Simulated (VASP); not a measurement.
Input of a VASP 6.6.1 run:

Contents of POSCAR:

```
Sc2AsP2
1.0
    0.0000000000      3.9272260000      0.0000000000
    3.9272260000      0.0000000000      0.0000000000
    1.9636130000      1.9636130000     -6.3019940000
As Sc P
1 2 2
Direct
    0.0000000000      0.0000000000      0.0000000000
    0.3475900000      0.3475900000      0.3048200000
    0.6524100000      0.6524100000      0.6951800000
    0.1381600000      0.1381600000      0.7236800000
    0.8618400000      0.8618400000      0.2763200000
```

File INCAR.step1:

```
SYSTEM = Sc2AsP2
ALGO = Normal ; EDIFF = 1E-4
ENCUT = 520 ; GGA = PE
ISMEAR = 1 ; KPAR = 2
LASPH = .True. ; LCHARG = .False.
LREAL = .False. ; LWAVE = .True.
NELM = 80 ; PREC = Accurate
SIGMA = 0.247
```

INCAR.step2

```
SYSTEM = Sc2AsP2
ALGO = Normal ; EDIFF = 1E-6
EDIFFG = -0.03 ; ENCUT = 520
IBRION = 2 ; ISIF = 2
ISMEAR = 1 ; ISTART = 1
KPAR = 2 ; LASPH = .True.
LCHARG = .False. ; LMIXTAU = .True.
LREAL = .False. ; LWAVE = .False.
METAGGA = R2SCAN ; NELM = 80
NSW = 100 ; PREC = Accurate
SIGMA = 0.247
```

File KPOINTS:

```
k-points
0
Gamma
  7 7 7
  0 0 0
```

Potentials or basis: VASP PAW PBE potentials, release 64 (As, Sc_sv, P).

Run with:

```bash
$ cat potpaw_PBE.64/As/POTCAR potpaw_PBE.64/Sc_sv/POTCAR potpaw_PBE.64/P/POTCAR > POTCAR
$ cp INCAR.step1 INCAR
$ mpirun -np 2 vasp_std > vasp.out
$ cp INCAR.step2 INCAR
$ mpirun -np 2 vasp_std > vasp.out
```

(1) Predict the band gap on the k mesh.

Answers

(1) zero (an odd number of electrons rules out a gap without spin polarisation).

Caveat: an odd number of electrons without spin polarisation forces a metal; a magnetic or distorted state may lie lower.

The r2SCAN relaxation behind this (5 atoms in its input) took 12 min of wall time on 2 MPI ranks of Intel Xeon 6975P-C (Granite Rapids). The host was shared, so the time is rough.
